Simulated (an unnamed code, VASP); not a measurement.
Mg3Te2O: VASP beside the unnamed code

INCAR

```
SYSTEM = Mg3Te2O
ALGO = Normal ; EDIFF = 1E-7
EDIFFG = -0.04 ; ENCUT = 600
GGA = PE ; IBRION = 2
ISIF = 3 ; ISMEAR = 0
LASPH = .True. ; LCHARG = .False.
LREAL = .False. ; LWAVE = .False.
NELM = 100 ; NSW = 90
PREC = Accurate ; SIGMA = 0.1
```

Contents of KPOINTS:

```
k-points
0
Gamma
  3 3 4
  0 0 0
```

The input POSCAR:

```
Mg3Te2O
1.0
    5.8163783800      0.0000000000      0.0000000000
   -2.9081891900      5.0371314300      0.0000000000
    0.0000000000      0.0000000000      4.5125907600
Mg Te O
3 2 1
Direct
    0.5000000000      0.0000000000      0.5000000000
    0.5000000000      0.5000000000      0.5000000000
    0.0000000000      0.5000000000      0.5000000000
    0.3333333300      0.6666666700      0.0000000000
    0.6666666700      0.3333333300      0.0000000000
    0.0000000000      0.0000000000      0.0000000000
```

Input for the unnamed code:

```yaml
crystal:
  lattice:
    - [5.81637838, 0.0, 0.0]
    - [-2.90818919, 5.03713143, 0.0]
    - [0.0, 0.0, 4.51259076]
  atoms:
    - { symbol: Mg, position: [0.5, 0.0, 0.5] }
    - { symbol: Mg, position: [0.5, 0.5, 0.5] }
    - { symbol: Mg, position: [0.0, 0.5, 0.5] }
    - { symbol: Te, position: [0.33333333, 0.66666667, 0.0] }
    - { symbol: Te, position: [0.66666667, 0.33333333, 0.0] }
    - { symbol: O, position: [0.0, 0.0, 0.0] }
basis:
  ecutwfc: 420
kpoints:
  mp_grid: { grid: [3, 3, 4] }
hamiltonian:
  xc: pbe
scf:
  occupations: { method: gaussian, width: 0.1 }
  lower_state_search: "off"
output:
  forces: true
  stress: true
  eigenvalues: true
relax:
  adjacent_minimum: "off"
  f_tol: 0.04
  max_steps: 70
  cell: { stress_tol: 0.4 }
```

Change from the starting cell: species swapped into the SmAl3Pd2 type (P6/mmm, No. 191).

Alike in both runs: task relaxation of cell and atoms; functional PBE; k mesh 3 × 3 × 4; occupations gaussian, width 0.1 eV; no spin polarisation.

|  | VASP | unnamed code |
| --- | --- | --- |
| version | VASP 6.6.1 | unnamed code |
| potentials or method | VASP PAW PBE potentials, release 64 (Mg, Te, O), cutoff 600 eV | scalar-relativistic, plane waves, PAW |
| valence electrons in the cell | 24 | 68 |

```csv
,VASP,unnamed code,unnamed code less VASP
"gap on the k mesh at the Fermi level, each at its own relaxed structure (eV)",none,none,-
relaxed volume (Å³/atom),29.16,29.53,+0.365
relaxed cell length with the largest relative difference (Å),7.115,7.180,+0.0654
```

A gap of «none» marks a metal or a gap that the smearing closes. VASP's potentials hold 24 valence electrons a cell and the unnamed code's 68, so a difference there can come from the potentials and not from the codes.

The k mesh is coarse, so the values compare programs but aren't converged. Neither program's run includes spin-orbit coupling. Noted on VASP's run: the volume moved by over 15 %.

Cost of the runs:

- unnamed code: 114 s of wall time on 1 thread of an Intel Xeon at 2.5 GHz (Skylake/Cascade Lake), started by `dft run input.yaml --threads 1 --pin off --max-ram 2560MiB --backend cpu --events-out ev --progress --plain --runs-dir out`.

Each run was timed once on a host shared with other jobs, which can slow it. The unnamed code's time covers its whole relaxation, of 12 steps. The unnamed code was a development build.
